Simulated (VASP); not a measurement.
# GaH2 (P6/mmm) in VASP: relaxation of cell and atoms with PBE

Aim: the relaxation of cell and atoms of GaH2 with PBE.

Everything below comes from runs of VASP 6.6.1. Logs are shortened: lines on timing, memory, paths and dates and some standing lists are left out, and cuts for length are marked.

## 1. The cell of the first run

It takes space group P6/mmm (No. 191, hexagonal). Conventional cell: a = 3.100 Å, b = 3.100 Å, c = 3.347 Å, α = 90.00°, β = 90.00°, γ = 120.00°. Within 3.2 Å of Ga (site symmetry 6/mmm) lie 12 H at 2.45 Å and 6 Ga at 3.10 Å. H (site symmetry -6m2) has 3 H at 1.79 Å and 6 Ga at 2.45 Å within 2.5 Å.

## 2. Relaxation of cell and atoms, PBE

INCAR

```
SYSTEM = GaH2
PREC = Accurate ; ENCUT = 600
EDIFF = 1E-7 ; ISMEAR = 0
SIGMA = 0.1 ; LREAL = .FALSE.
LASPH = .TRUE. ; NELM = 100
ALGO = Normal ; ISIF = 3
LWAVE = .FALSE. ; LCHARG = .FALSE.
GGA = PE ; IBRION = 2
NSW = 100 ; EDIFFG = -0.01
```

KPOINTS

```
regular mesh
0
G
  18 18 14
  0 0 0
```

POSCAR

```
GaH2
1.0
    3.1001631935      0.0000000000      0.0000000000
   -1.5500815968      2.6848200815      0.0000000000
    0.0000000000      0.0000000000      3.3473522853
Ga H
1 2
Direct
    0.0000000000      0.0000000000      0.0000000000
    0.3333333333      0.6666666667      0.5000000000
    0.6666666667      0.3333333333      0.5000000000
```

Potentials or basis: VASP PAW PBE potentials, release 64 (Ga_d, H).

The run is started by

```bash
$ cat potpaw_PBE.64/Ga_d/POTCAR potpaw_PBE.64/H/POTCAR > POTCAR
$ mpirun -np 1 vasp_std > vasp.out
```

OUTCAR:

```text
SYSTEM = GaH2
   PREC = Accurate
   ENCUT = 600
   EDIFF = 1E-7
   ISMEAR = 0
   LREAL = .FALSE.
   LASPH = .TRUE.
   NELM = 100
   ISIF = 3
   GGA = PE
   IBRION = 2
   NSW = 100
   EDIFFG = -0.01

 ion  position               nearest neighbor table
   1  0.000  0.000  0.000-
   2  0.333  0.667  0.500-
   3  0.667  0.333  0.500-

  LATTYP: Found a hexagonal cell.
 ALAT       =     3.1001631935
 C/A-ratio  =     1.0797342193

  Lattice vectors:

 A1 = (   3.1001631935,   0.0000000000,   0.0000000000)
 A2 = (  -1.5500815968,   2.6848200815,   0.0000000000)
 A3 = (   0.0000000000,   0.0000000000,   3.3473522853)

Analysis of symmetry for initial positions (statically):
=====================================================================
 Subroutine PRICEL returns:
 Original cell was already a primitive cell.

 Routine SETGRP: Setting up the symmetry group for a
 hexagonal supercell.

 Subroutine GETGRP returns: Found 24 space group operations
 (whereof 24 operations were pure point group operations)
 out of a pool of 24 trial point group operations.

The static configuration has the point symmetry D_6h.

Analysis of symmetry for dynamics (positions and initial velocities):
=====================================================================
 Subroutine PRICEL returns:
 Original cell was already a primitive cell.

 Routine SETGRP: Setting up the symmetry group for a
 hexagonal supercell.

 Subroutine GETGRP returns: Found 24 space group operations
 (whereof 24 operations were pure point group operations)
 out of a pool of 24 trial point group operations.

The dynamic configuration has the point symmetry D_6h.

 Subroutine INISYM returns: Found 24 space group operations
 (whereof 24 operations are pure point group operations),
 and found     1 'primitive' translations

----------------------------------------------------------------------------------------

                                     Primitive cell

  volume of cell :      27.8613

  direct lattice vectors                    reciprocal lattice vectors
     3.100163193  0.000000000  0.000000000     0.322563664  0.186232218  0.000000000
    -1.550081597  2.684820081  0.000000000     0.000000000  0.372464437  0.000000000
     0.000000000  0.000000000  3.347352285     0.000000000  0.000000000  0.298743578

  length of vectors
     3.100163193  3.100163194  3.347352285     0.372464437  0.372464437  0.298743578

  position of ions in fractional coordinates (direct lattice)
     0.000000000  0.000000000  0.000000000
     0.333333333  0.666666667  0.500000000
     0.666666667  0.333333333  0.500000000

  ion indices of the primitive-cell ions
   primitive index   ion index
                 1           1
                 2           2
                 3           3

----------------------------------------------------------------------------------------

 KPOINTS: regular mesh

Automatic generation of k-mesh.
 Grid dimensions read from file:
 generate k-points for:   18   18   14

 Generating k-lattice:

  Cartesian coordinates                     Fractional coordinates (reciprocal lattice)
     0.017920204  0.010346234  0.000000000     0.055555556 -0.000000000  0.000000000
     0.000000000  0.020692469  0.000000000     0.000000000  0.055555556  0.000000000
     0.000000000  0.000000000  0.021338827     0.000000000  0.000000000  0.071428571

  Length of vectors
     0.020692469  0.020692469  0.021338827

  Shift w.r.t. Gamma in fractional coordinates (k-lattice)
     0.000000000  0.000000000  0.000000000

 Subroutine IBZKPT returns following result:
 ===========================================

 Found    296 irreducible k-points:

 Following reciprocal coordinates:
            Coordinates               Weight
  0.000000  0.000000  0.000000      1.000000
  0.055556  0.000000  0.000000      6.000000
  0.111111  0.000000  0.000000      6.000000
  0.166667  0.000000  0.000000      6.000000
  0.222222  0.000000  0.000000      6.000000
  0.277778  0.000000  0.000000      6.000000
[... 16 lines left out ...]
  0.333333  0.111111  0.000000     12.000000
  0.388889  0.111111  0.000000     12.000000
 [... further k-points ...]
   k-points           NKPTS =    296   k-points in BZ     NKDIM =    296   number of bands    NBANDS=     11
   number of dos      NEDOS =    301   number of ions     NIONS =      3
   total plane-waves  NPLWV =  21952
   dimension x,y,z NGX =    28 NGY =   28 NGZ =   28
   dimension x,y,z NGXF=    56 NGYF=   56 NGZF=   56
   ions per type =               1   2
   NGX,Y,Z   is equivalent  to a cutoff of  15.01, 15.01, 13.91 a.u.
   NGXF,Y,Z  is equivalent  to a cutoff of  30.03, 30.03, 27.81 a.u.
 SYSTEM =  GaH2
   PREC   = accura    normal or accurate (medium, high low for compatibility)
   ISTART =      0    job   : 0-new  1-cont  2-samecut
   ICHARG =      2    charge: 1-file 2-atom 10-const
   ISPIN  =      1    spin polarized calculation?
   LNONCOLLINEAR =      F non collinear calculations
   LSORBIT =      F    spin-orbit coupling
   LASPH  =      T    aspherical Exc in radial PAW
   ENCUT  =  600.0 eV  44.10 Ry    6.64 a.u.   6.19  6.19  6.69*2*pi/ulx,y,z
   NELM   =    100;   NELMIN=  2; NELMDL= -5     # of ELM steps
   EDIFF  = 0.1E-06   stopping-criterion for ELM
   LREAL  =      F    real-space projection
   EDIFFG = -.1E-01   stopping-criterion for IOM
   NSW    =    100    number of steps for IOM
   IBRION =      2    ionic relax: 0-MD 1-quasi-New 2-CG
   NFREE  =      1    steps in history (QN), initial steepest desc. (CG)
   ISIF   =      3    stress and relaxation
   ISYM   =      2    0-nonsym 1-usesym 2-fastsym
   POTIM  = 0.5000    time-step for ionic-motion
   TEBEG  =    0.0;   TEEND  =   0.0 temperature during run
   PSTRESS=    0.0 pullay stress
   NELECT =      15.0000    total number of electrons
   NUPDOWN=      -1.0000    fix difference up-down
   EMIN   =  10.00;   EMAX   =-10.00  energy-range for DOS
   EFERMI =   0.00;   METHOD = LEGACY
   ISMEAR =     0;   SIGMA  =   0.10  broadening in eV -4-tet -1-fermi 0-gaus
   EFERMI_NEDOS =   21; number of points for ismear=-14 and -15
   IALGO  =     38    algorithm
   IMIX   =      4    mixing-type and parameters
     AMIX     =   0.40;   BMIX     =  1.00
     AMIX_MAG =   1.60;   BMIX_MAG =  1.00
  volume/ion in A,a.u.               =       9.29        62.67
  Fermi-wavevector in a.u.,A,eV,Ry     =   1.331798  2.516732 24.132444  1.773685
  Thomas-Fermi vector in A             =   2.460781
   LORBIT       =      0    0 simple, 1 ext, 2 COOP (PROOUT), +10 PAW based schemes
   GGA     = PE    functional components
   LHFCALC =     F    Hartree Fock is set to
   AEXX    =    0.0000 exact exchange contribution
   IVDW    =     0    specifies the selected vdW correction
   LEPSILON=     F    determine dielectric tensor
   LRPA    =     F    only Hartree local field effects (RPA)
 conjugate gradient relaxation of ions
 non-spin polarized calculation
 Gauss-broadening in eV      SIGMA  =   0.10
  energy-cutoff  :      600.00
  volume of cell :       27.86
 maximum number of plane-waves:       948
 NGX is ok and might be reduce to    28

--------------------------------------- Ionic step        1  -------------------------------------------

 number of electron      15.0000003 magnetization

 Free energy of the ion-electron system (eV)
  ---------------------------------------------------
  ext. energy  EPLUGINS =         0.00000000
  ---------------------------------------------------
  free energy    TOTEN  =        -7.32733888 eV

  energy without entropy =       -7.32458540  energy(sigma->0) =       -7.32596214

 E-fermi :   3.8011     XC(G=0): -10.5370

 val. band max:        3.7997231999   @ k =   0.3333   0.2778   0.4286
 cond. band min:       3.8146783579   @ k =   0.2222   0.0000   0.0714
 fundamental gap:      0.0149551580
 Fermi energy:         3.8011329352

 k-point     1 :       0.0000    0.0000    0.0000
  band No.  band energies     occupation
      1     -11.0373      2.00000
      2     -10.9591      2.00000
      3     -10.9591      2.00000
      4     -10.8514      2.00000
      5     -10.8514      2.00000
      6      -7.5517      2.00000
      7       4.4545      0.00000
      8       6.7004      0.00000
      9       8.3492      0.00000
     10      12.7432      0.00000
     11      12.7432      0.00000

 k-point     2 :       0.0556    0.0000    0.0000
  band No.  band energies     occupation
      1     -11.0343      2.00000
      2     -10.9607      2.00000
      3     -10.9545      2.00000
      4     -10.8542      2.00000
      5     -10.8520      2.00000
      6      -7.4878      2.00000
      7       4.4786      0.00000
      8       6.7683      0.00000
      9       8.1218      0.00000
     10      11.9114      0.00000
     11      12.4199      0.00000

 k-point     3 :       0.1111    0.0000    0.0000
  band No.  band energies     occupation
      1     -11.0266      2.00000
      2     -10.9646      2.00000
      3     -10.9412      2.00000
      4     -10.8621      2.00000
      5     -10.8537      2.00000
      6      -7.2961      2.00000
      7       4.5362      0.00000
      8       6.9709      0.00000
      9       7.4407      0.00000
     10      10.6762      0.00000
     11      11.7365      0.00000
[... 381 lines left out ...]
 VOLUME and BASIS-vectors are now :
 -----------------------------------------------------------------------------
  energy-cutoff  :      600.00
  volume of cell :       25.36
      direct lattice vectors                 reciprocal lattice vectors
     2.997718253  0.000000000  0.000000000     0.333587054  0.192596575  0.000000000
    -1.498859126  2.596100160 -0.000000000    -0.000000000  0.385193151  0.000000000
     0.000000000 -0.000000000  3.258951377    -0.000000000  0.000000000  0.306847168

 POSITION                                       TOTAL-FORCE (eV/Angst)
 -----------------------------------------------------------------------------------
     -0.00000      0.00000     -0.00000         0.000000      0.000000      0.000000
     -0.00000      1.73073      1.62948         0.000000     -0.000000      0.000000
      1.49886      0.86537      1.62948        -0.000000      0.000000     -0.000000
 -----------------------------------------------------------------------------------
    total drift:                               -0.000000      0.000000      0.000000

  FREE ENERGIE OF THE ION-ELECTRON SYSTEM (eV)
  ---------------------------------------------------
  free  energy   TOTEN  =        -7.3685501243 eV

  energy  without entropy=       -7.3662371052  energy(sigma->0) =       -7.36739361

--------------------------------------- Ionic step        4  -------------------------------------------

 number of electron      14.9999999 magnetization

 Free energy of the ion-electron system (eV)
  ---------------------------------------------------
  ext. energy  EPLUGINS =         0.00000000
  ---------------------------------------------------
  free energy    TOTEN  =        -7.36865989 eV

  energy without entropy =       -7.36631365  energy(sigma->0) =       -7.36748677

 E-fermi :   4.6741     XC(G=0): -10.9958

 val. band max:        4.6268515141   @ k =   0.4444   0.0556   0.3571
 cond. band min:       4.7294740280   @ k =   0.3333   0.2222   0.4286
 fundamental gap:      0.1026225139
 Fermi energy:         4.6740916635

 k-point     1 :       0.0000    0.0000    0.0000
  band No.  band energies     occupation
      1     -10.2765      2.00000
      2     -10.1703      2.00000
      3     -10.1703      2.00000
      4     -10.0307      2.00000
      5     -10.0307      2.00000
      6      -7.5769      2.00000
      7       5.4955      0.00000
      8       7.4921      0.00000
      9       9.6902      0.00000
     10      14.4461      0.00000
     11      14.4461      0.00000

 k-point     2 :       0.0556    0.0000    0.0000
  band No.  band energies     occupation
      1     -10.2726      2.00000
      2     -10.1725      2.00000
      3     -10.1642      2.00000
      4     -10.0344      2.00000
      5     -10.0314      2.00000
      6      -7.5081      2.00000
      7       5.5271      0.00000
      8       7.5669      0.00000
      9       9.4294      0.00000
     10      13.4805      0.00000
     11      14.0496      0.00000

 k-point     3 :       0.1111    0.0000    0.0000
  band No.  band energies     occupation
      1     -10.2621      2.00000
      2     -10.1784      2.00000
      3     -10.1468      2.00000
      4     -10.0452      2.00000
      5     -10.0337      2.00000
      6      -7.3012      2.00000
      7       5.6087      0.00000
      8       7.7902      0.00000
      9       8.6521      0.00000
     10      12.1117      0.00000
     11      13.2540      0.00000
[... 307 lines left out ...]
 VOLUME and BASIS-vectors are now :
 -----------------------------------------------------------------------------
  energy-cutoff  :      600.00
  volume of cell :       25.21
      direct lattice vectors                 reciprocal lattice vectors
     2.991338423  0.000000000  0.000000000     0.334298517  0.193007339  0.000000000
    -1.495669211  2.590575066 -0.000000000    -0.000000000  0.386014678  0.000000000
     0.000000000 -0.000000000  3.253446149    -0.000000000  0.000000000  0.307366391

 POSITION                                       TOTAL-FORCE (eV/Angst)
 -----------------------------------------------------------------------------------
      2.99134      0.00000      3.25345        -0.000000      0.000000     -0.000000
     -0.00000      1.72705      1.62672         0.000000     -0.000000     -0.000000
      1.49567      0.86353      1.62672        -0.000000      0.000000      0.000000
 -----------------------------------------------------------------------------------
    total drift:                                0.000000      0.000000      0.000000

  FREE ENERGIE OF THE ION-ELECTRON SYSTEM (eV)
  ---------------------------------------------------
  free  energy   TOTEN  =        -7.3686598878 eV

  energy  without entropy=       -7.3663136527  energy(sigma->0) =       -7.36748677

 reached required accuracy - stopping structural energy minimisation
```

Run time: 2.3 min. Hardware: 1 thread of Intel Xeon 6975P-C (Granite Rapids), shared host; peak memory 0.27 GiB.

What came out:

- Free energy: -7.3687 eV
- Relaxed volume: 8.40 Å³/atom
- Relaxed cell: a = 2.991 Å, b = 2.991 Å, c = 3.253 Å, α = 90.00°, β = 90.00°, γ = 120.00°
- Space group after relaxing (to 0.1 Å): P6/mmm (No. 191)
- Energy gained by relaxing: 13.8 meV/atom
- Ionic steps: 4
- Pressure after relaxing: 0.1 GPa
- Band gap on the k mesh: zero (an odd number of electrons rules out a gap without spin polarisation)

Stress tensor (GPa, compression positive):
```
 0.14  0.00  0.00
 0.00  0.14  0.00
 0.00  0.00 -0.09
```

Step by step:
```
step  energy change (eV)  largest force (eV/Å)  pressure (GPa)  volume (Å³)
   1              0.0000                0.0000           -4.49        27.86
   2             -0.0249                0.0000           -3.10        26.82
   3             -0.0412                0.0000           -0.32        25.36
   4             -0.0413                0.0000            0.06        25.21
```

Final structure:
```
CELL_PARAMETERS angstrom
2.99134 0.00000 0.00000
-1.49567 2.59058 0.00000
0.00000 0.00000 3.25345
ATOMIC_POSITIONS crystal
Ga 0.00000 0.00000 0.00000
H 0.33333 0.66667 0.50000
H 0.66667 0.33333 0.50000
```

Caveat: an odd number of electrons without spin polarisation forces a metal; a magnetic or distorted state may lie lower.

The gap in the log of VASP goes by the Fermi energy; the results here count the filled bands.